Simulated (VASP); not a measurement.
Wanted: the native input for a VASP 6.6.1 run.

```
Task                   : single point
Functional             : PBE
Dispersion             : D3(BJ)
Potentials or basis    : VASP PAW PBE potentials, release 64 (Ti_sv, O)
Cutoff                 : 520 eV
k mesh                 : 9 × 9 × 1
Occupations            : gaussian, width 0.02 eV
Spin                   : no spin polarisation
Dipole correction      : yes
Further INCAR settings : ALGO = Normal; EDIFF = 1e-06; NBANDS = 19; NELMDL = -8
```

The structure of TiO2 lies in POSCAR:

```
TiO2
1.0
    3.0760000000      0.0000000000      0.0000000000
   -1.5380000000      2.6638941420      0.0000000000
    0.0000000000      0.0000000000     32.0000000000
Ti O
1 2
Direct
    0.0000000000      0.0000000000      0.5000000000
    0.3333333333      0.6666666667      0.5322500000
    0.6666666667      0.3333333333      0.4677500000
```

One way to write it, as run:

INCAR

```
PREC = Accurate
ENCUT = 520
EDIFF = 1E-6
ISMEAR = 0
SIGMA = 0.02
LREAL = False
LASPH = True
NELM = 120
ALGO = Normal
ISIF = 2
LWAVE = False
LCHARG = True
LDIPOL = True
IDIPOL = 3
DIPOL = 0.5 0.5 0.500
GGA = PE
IVDW = 12
LELF = True
LVHAR = True
LVACPOTAV = True
NBANDS = 19
GGA_COMPAT = False
NELMDL = -8
```

KPOINTS

```
Automatic mesh
0
Gamma
  9 9 1
```

Potentials or basis: VASP PAW PBE potentials, release 64 (Ti_sv, O).

Run with:

```bash
$ cat potpaw_PBE.64/Ti_sv/POTCAR potpaw_PBE.64/O/POTCAR > POTCAR
$ mpirun -np 1 vasp_std > vasp.out
```

It gave:

```json
{"Largest force": "1.678 eV/Å", "Band gap on the k mesh": "2.42 eV (least direct gap 2.56 eV)", "Dispersion energy per atom": "-0.125 eV", "Ionisation potential of the upper face": "8.49 eV"}
```

Run time: 84 s on 1 thread of Intel(R) Xeon(R) Processor (Emerald Rapids), with other jobs on the host, peak memory 0.36 GiB.
